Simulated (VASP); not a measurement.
# Ga (Im-3m) in VASP: a series of runs

Runs on Ga. Level: PBEsol. Tasks: relaxation of cell and atoms.

Everything below comes from runs of VASP 6.6.1. Logs are shortened: lines on timing, memory, paths and dates and some standing lists are left out, and cuts for length are marked.

## Step 1: The cell of the first run

The structure is cubic, space group Im-3m (No. 229). The conventional cell has a = 3.292 Å, b = 3.292 Å, c = 3.292 Å, α = 90.00°, β = 90.00°, γ = 90.00°. Within 3.8 Å of Ga (site symmetry m-3m) lie 14 Ga at 2.85 to 3.29 Å.

This isn't the form of Ga at room conditions, which is orthorhombic.

## Step 2: Relaxation of cell and atoms, PBEsol

Contents of INCAR:

```
  PREC = Accurate
  ENCUT = 500
  EDIFF = 1E-7
  ISMEAR = -1
  SIGMA = 0.05
  LREAL = False
  LASPH = True
  NELM = 120
  ALGO = Normal
  ISIF = 3
  LWAVE = False
  LCHARG = False
  GGA = PS
  IBRION = 2
  NSW = 60
  EDIFFG = -0.03
  GGA_COMPAT = False
  NELMIN = 4
```

Contents of KPOINTS:

```
regular mesh
0
Gamma
  9 9 9
```

Contents of POSCAR:

```
Ga
1.0
    1.6459980348      1.6459980348      1.6459980348
   -1.6459980348      1.6459980348      1.6459980348
   -1.6459980348     -1.6459980348      1.6459980348
Ga
1
Direct
    0.0000000000      0.0000000000      0.0000000000
```

Potentials or basis: VASP PAW PBE potentials, release 64 (Ga_d).

Command:

```
> cat potpaw_PBE.64/Ga_d/POTCAR > POTCAR
> mpirun -np 1 vasp_std > vasp.out
```

OUTCAR:

```text
PREC = Accurate
   ENCUT = 500
   EDIFF = 1E-7
   ISMEAR = -1
   LREAL = False
   LASPH = True
   NELM = 120
   ISIF = 3
   GGA = PS
   IBRION = 2
   NSW = 60
   EDIFFG = -0.03
   NELMIN = 4

 ion  position               nearest neighbor table
   1  0.000  0.000  0.000-

  LATTYP: Found a body centered cubic cell.
 ALAT       =     3.2919960696

  Lattice vectors:

 A1 = (   1.6459980348,  -1.6459980348,  -1.6459980348)
 A2 = (   1.6459980348,   1.6459980348,   1.6459980348)
 A3 = (  -1.6459980348,  -1.6459980348,   1.6459980348)

Analysis of symmetry for initial positions (statically):
=====================================================================
 Subroutine PRICEL returns:
 Original cell was already a primitive cell.

 Routine SETGRP: Setting up the symmetry group for a
 body centered cubic supercell.

 Subroutine GETGRP returns: Found 48 space group operations
 (whereof 48 operations were pure point group operations)
 out of a pool of 48 trial point group operations.

The static configuration has the point symmetry O_h .

Analysis of symmetry for dynamics (positions and initial velocities):
=====================================================================
 Subroutine PRICEL returns:
 Original cell was already a primitive cell.

 Routine SETGRP: Setting up the symmetry group for a
 body centered cubic supercell.

 Subroutine GETGRP returns: Found 48 space group operations
 (whereof 48 operations were pure point group operations)
 out of a pool of 48 trial point group operations.

The dynamic configuration has the point symmetry O_h .

 Subroutine INISYM returns: Found 48 space group operations
 (whereof 48 operations are pure point group operations),
 and found     1 'primitive' translations

----------------------------------------------------------------------------------------

                                     Primitive cell

  volume of cell :      17.8381

  direct lattice vectors                    reciprocal lattice vectors
     1.645998035  1.645998035  1.645998035     0.303767070  0.000000000  0.303767070
    -1.645998035  1.645998035  1.645998035    -0.303767070  0.303767070  0.000000000
    -1.645998035 -1.645998035  1.645998035     0.000000000 -0.303767070  0.303767070

  length of vectors
     2.850952225  2.850952225  2.850952225     0.429591510  0.429591510  0.429591510

  position of ions in fractional coordinates (direct lattice)
     0.000000000  0.000000000  0.000000000

  ion indices of the primitive-cell ions
   primitive index   ion index
                 1           1

----------------------------------------------------------------------------------------

 KPOINTS: regular mesh

Automatic generation of k-mesh.
 Grid dimensions read from file:
 generate k-points for:    9    9    9

 Generating k-lattice:

  Cartesian coordinates                     Fractional coordinates (reciprocal lattice)
     0.033751897  0.000000000  0.033751897     0.111111111  0.000000000  0.000000000
    -0.033751897  0.033751897  0.000000000     0.000000000  0.111111111  0.000000000
     0.000000000 -0.033751897  0.033751897     0.000000000  0.000000000  0.111111111

  Length of vectors
     0.047732390  0.047732390  0.047732390

  Shift w.r.t. Gamma in fractional coordinates (k-lattice)
     0.000000000  0.000000000  0.000000000

 Subroutine IBZKPT returns following result:
 ===========================================

 Found     35 irreducible k-points:

 Following reciprocal coordinates:
            Coordinates               Weight
  0.000000  0.000000  0.000000      1.000000
  0.111111  0.000000  0.000000     12.000000
  0.222222  0.000000  0.000000     12.000000
  0.333333  0.000000  0.000000     12.000000
  0.444444  0.000000  0.000000     12.000000
  0.222222  0.111111  0.000000     24.000000
[... 16 lines left out ...]
  0.111111 -0.444444  0.111111     24.000000
  0.222222 -0.444444  0.111111     24.000000
 [... further k-points ...]
   k-points           NKPTS =     35   k-points in BZ     NKDIM =     35   number of bands    NBANDS=     10
   number of dos      NEDOS =    301   number of ions     NIONS =      1
   total plane-waves  NPLWV =  13824
   dimension x,y,z NGX =    24 NGY =   24 NGZ =   24
   dimension x,y,z NGXF=    48 NGYF=   48 NGZF=   48
   ions per type =               1
   NGX,Y,Z   is equivalent  to a cutoff of  13.99, 13.99, 13.99 a.u.
   NGXF,Y,Z  is equivalent  to a cutoff of  27.99, 27.99, 27.99 a.u.
 SYSTEM =  unknown system
   PREC   = accura    normal or accurate (medium, high low for compatibility)
   ISTART =      0    job   : 0-new  1-cont  2-samecut
   ICHARG =      2    charge: 1-file 2-atom 10-const
   ISPIN  =      1    spin polarized calculation?
   LNONCOLLINEAR =      F non collinear calculations
   LSORBIT =      F    spin-orbit coupling
   LASPH  =      T    aspherical Exc in radial PAW
   ENCUT  =  500.0 eV  36.75 Ry    6.06 a.u.   5.20  5.20  5.20*2*pi/ulx,y,z
   NELM   =    120;   NELMIN=  4; NELMDL= -5     # of ELM steps
   EDIFF  = 0.1E-06   stopping-criterion for ELM
   LREAL  =      F    real-space projection
   EDIFFG = -.3E-01   stopping-criterion for IOM
   NSW    =     60    number of steps for IOM
   IBRION =      2    ionic relax: 0-MD 1-quasi-New 2-CG
   NFREE  =      1    steps in history (QN), initial steepest desc. (CG)
   ISIF   =      3    stress and relaxation
   ISYM   =      2    0-nonsym 1-usesym 2-fastsym
   POTIM  = 0.5000    time-step for ionic-motion
   TEBEG  =    0.0;   TEEND  =   0.0 temperature during run
   PSTRESS=    0.0 pullay stress
   NELECT =      13.0000    total number of electrons
   NUPDOWN=      -1.0000    fix difference up-down
   EMIN   =  10.00;   EMAX   =-10.00  energy-range for DOS
   EFERMI =   0.00;   METHOD = LEGACY
   ISMEAR =    -1;   SIGMA  =   0.05  broadening in eV -4-tet -1-fermi 0-gaus
   EFERMI_NEDOS =   21; number of points for ismear=-14 and -15
   IALGO  =     38    algorithm
   IMIX   =      4    mixing-type and parameters
     AMIX     =   0.40;   BMIX     =  1.00
     AMIX_MAG =   1.60;   BMIX_MAG =  1.00
  volume/ion in A,a.u.               =      17.84       120.38
  Fermi-wavevector in a.u.,A,eV,Ry     =   1.473239  2.784019 29.530549  2.170434
  Thomas-Fermi vector in A             =   2.588157
   LORBIT       =      0    0 simple, 1 ext, 2 COOP (PROOUT), +10 PAW based schemes
   GGA     = PS    functional components
   LHFCALC =     F    Hartree Fock is set to
   AEXX    =    0.0000 exact exchange contribution
   IVDW    =     0    specifies the selected vdW correction
   LEPSILON=     F    determine dielectric tensor
   LRPA    =     F    only Hartree local field effects (RPA)
 conjugate gradient relaxation of ions
 non-spin polarized calculation
  energy-cutoff  :      500.00
  volume of cell :       17.84
 maximum number of plane-waves:       466
 NGX is ok and might be reduce to    24

--------------------------------------- Ionic step        1  -------------------------------------------

 number of electron      13.0000009 magnetization

 Free energy of the ion-electron system (eV)
  ---------------------------------------------------
  ext. energy  EPLUGINS =         0.00000000
  ---------------------------------------------------
  free energy    TOTEN  =        -3.30933353 eV

  energy without entropy =       -3.30384385  energy(sigma->0) =       -3.30658869

------------------------ aborting loop because EDIFF is reached ----------------------------------------

  FORCE on cell =-STRESS in cart. coord.  units (eV):
  Direction    XX          YY          ZZ          XY          YZ          ZX
  --------------------------------------------------------------------------------------
  -------------------------------------------------------------------------------------
  Total        0.0434957      0.0434957      0.0434957     -0.0000000     -0.0000000      0.0000000
  in kB        3.9066869      3.9066869      3.9066869     -0.0000000     -0.0000000      0.0000000
  external PRESSURE =       3.9066869 kB  Pullay stress =       0.0000000 kB

 VOLUME and BASIS-vectors are now :
 -----------------------------------------------------------------------------
  energy-cutoff  :      500.00
  volume of cell :       17.84
      direct lattice vectors                 reciprocal lattice vectors
     1.645998035  1.645998035  1.645998035     0.303767070  0.000000000  0.303767070
    -1.645998035  1.645998035  1.645998035    -0.303767070  0.303767070  0.000000000
    -1.645998035 -1.645998035  1.645998035     0.000000000 -0.303767070  0.303767070

 POSITION                                       TOTAL-FORCE (eV/Angst)
 -----------------------------------------------------------------------------------
      0.00000      0.00000      0.00000         0.000000     -0.000000     -0.000000
 -----------------------------------------------------------------------------------
    total drift:                                0.000000     -0.000000      0.000000

  FREE ENERGIE OF THE ION-ELECTRON SYSTEM (eV)
  ---------------------------------------------------
  free  energy   TOTEN  =        -3.3093335317 eV

  energy  without entropy=       -3.3038438466  energy(sigma->0) =       -3.30658869

--------------------------------------- Ionic step        2  -------------------------------------------

 number of electron      13.0000009 magnetization

 Free energy of the ion-electron system (eV)
  ---------------------------------------------------
  ext. energy  EPLUGINS =         0.00000000
  ---------------------------------------------------
  free energy    TOTEN  =        -3.30948385 eV

  energy without entropy =       -3.30381749  energy(sigma->0) =       -3.30665067

 E-fermi :   6.0133     XC(G=0): -11.4053

 val. band max:        5.8842196682   @ k =  -0.4444   0.3333   0.1111
 cond. band min:       6.0412712072   @ k =   0.4444   0.2222   0.1111
 fundamental gap:      0.1570515390
 Fermi energy:         6.0132715577

 k-point     1 :       0.0000    0.0000    0.0000
  band No.  band energies     occupation
      1      -9.0402      2.00000
      2      -9.0402      2.00000
      3      -9.0402      2.00000
      4      -8.8275      2.00000
      5      -8.8275      2.00000
      6      -5.5612      2.00000
      7      19.0467      0.00000
      8      19.0467      0.00000
      9      19.0467      0.00000
     10      23.5628      0.00000

 k-point     2 :       0.1111    0.0000    0.0000
  band No.  band energies     occupation
      1      -9.0517      2.00000
      2      -9.0337      2.00000
      3      -9.0014      2.00000
      4      -8.8386      2.00000
      5      -8.8274      2.00000
      6      -5.2120      2.00000
      7      16.1911      0.00000
      8      17.6077      0.00000
      9      18.4339      0.00000
     10      21.1509      0.00000

 k-point     3 :       0.2222    0.0000    0.0000
  band No.  band energies     occupation
      1      -9.0807      2.00000
      2      -9.0366      2.00000
      3      -8.9012      2.00000
      4      -8.8562      2.00000
      5      -8.8270      2.00000
      6      -4.1517      2.00000
      7      11.5164      0.00000
      8      15.5820      0.00000
      9      17.0960      0.00000
     10      19.4504      0.00000
[... 248 lines left out ...]
 k-point    23 :       0.1111   -0.4444    0.1111
  band No.  band energies     occupation
      1      -9.1114      2.00000
      2      -9.0628      2.00000
      3      -8.8347      2.00000
      4      -8.8244      2.00000
      5      -8.7847      2.00000
      6       0.7953      2.00000
      7       4.0183      2.00000
      8       9.7320      0.00000
      9      10.9074      0.00000
     10      23.0073      0.00000

 k-point    24 :       0.2222   -0.4444    0.1111
  band No.  band energies     occupation
      1      -9.0929      2.00000
      2      -9.0299      2.00000
      3      -8.8521      2.00000
      4      -8.8338      2.00000
      5      -8.8126      2.00000
      6       0.4495      2.00000
      7       6.1966      0.04989
      8       7.4129      0.00000
      9      10.1282      0.00000
     10      25.2592      0.00000

 [... further k-points ...]

------------------------ aborting loop because EDIFF is reached ----------------------------------------

  FORCE on cell =-STRESS in cart. coord.  units (eV):
  Direction    XX          YY          ZZ          XY          YZ          ZX
  --------------------------------------------------------------------------------------
  -------------------------------------------------------------------------------------
  Total        0.0046385      0.0046385      0.0046385      0.0000000      0.0000000      0.0000000
  in kB        0.4140067      0.4140067      0.4140067      0.0000000      0.0000000      0.0000000
  external PRESSURE =       0.4140067 kB  Pullay stress =       0.0000000 kB

 VOLUME and BASIS-vectors are now :
 -----------------------------------------------------------------------------
  energy-cutoff  :      500.00
  volume of cell :       17.95
      direct lattice vectors                 reciprocal lattice vectors
     1.649451909  1.649451909  1.649451909     0.303130996  0.000000000  0.303130996
    -1.649451909  1.649451909  1.649451909    -0.303130996  0.303130996  0.000000000
    -1.649451909 -1.649451909  1.649451909     0.000000000 -0.303130996  0.303130996

 POSITION                                       TOTAL-FORCE (eV/Angst)
 -----------------------------------------------------------------------------------
     -1.64945      1.64945      1.64945        -0.000000      0.000000      0.000000
 -----------------------------------------------------------------------------------
    total drift:                               -0.000000      0.000000      0.000000

  FREE ENERGIE OF THE ION-ELECTRON SYSTEM (eV)
  ---------------------------------------------------
  free  energy   TOTEN  =        -3.3094838462 eV

  energy  without entropy=       -3.3038174903  energy(sigma->0) =       -3.30665067

 reached required accuracy - stopping structural energy minimisation
```

Run time: 20 s. Hardware: 1 thread of Intel Xeon 8481C, shared host; peak memory 0.14 GiB.

What came out:

| Property | Result |
| --- | --- |
| Free energy | -3.3095 eV |
| Relaxed volume | 17.95 Å³/atom |
| Relaxed cell | a = 2.857 Å, b = 2.857 Å, c = 2.857 Å, α = 70.53°, β = 109.47°, γ = 70.53° |
| Space group after relaxing (to 0.1 Å) | Im-3m (No. 229) |
| Energy gained by relaxing | 0.2 meV/atom |
| Ionic steps | 2 |
| Pressure after relaxing | 0.0 GPa |
| Band gap on the k mesh | zero (an odd number of electrons rules out a gap without spin polarisation) |

Step by step:
```
step  energy change (eV)  largest force (eV/Å)  pressure (GPa)  volume (Å³)
   1              0.0000                0.0000            0.39        17.84
   2             -0.0002                0.0000            0.04        17.95
```

Final structure:
```xyz
1
Lattice="1.6495 1.6495 1.6495 -1.6495 1.6495 1.6495 -1.6495 -1.6495 1.6495" Properties=species:S:1:pos:R:3 pbc="T T T"
Ga   -1.6495    1.6495    1.6495
```

Levels at points of the mesh, in eV from the Fermi level:
| k point | band 4 | band 5 | band 6 | band 7 | band 8 | band 9 |
| --- | --- | --- | --- | --- | --- | --- |
| (0.00, 0.00, 0.00) | -14.84 | -14.84 | -11.57 | 13.03 | 13.03 | 13.03 |

Caveat: the PAW data sets were made with another functional, which shifts forces and pressure a little.

(Part 1 of 2 ends here.)

The gap in the log of VASP goes by the Fermi energy; the results here count the filled bands.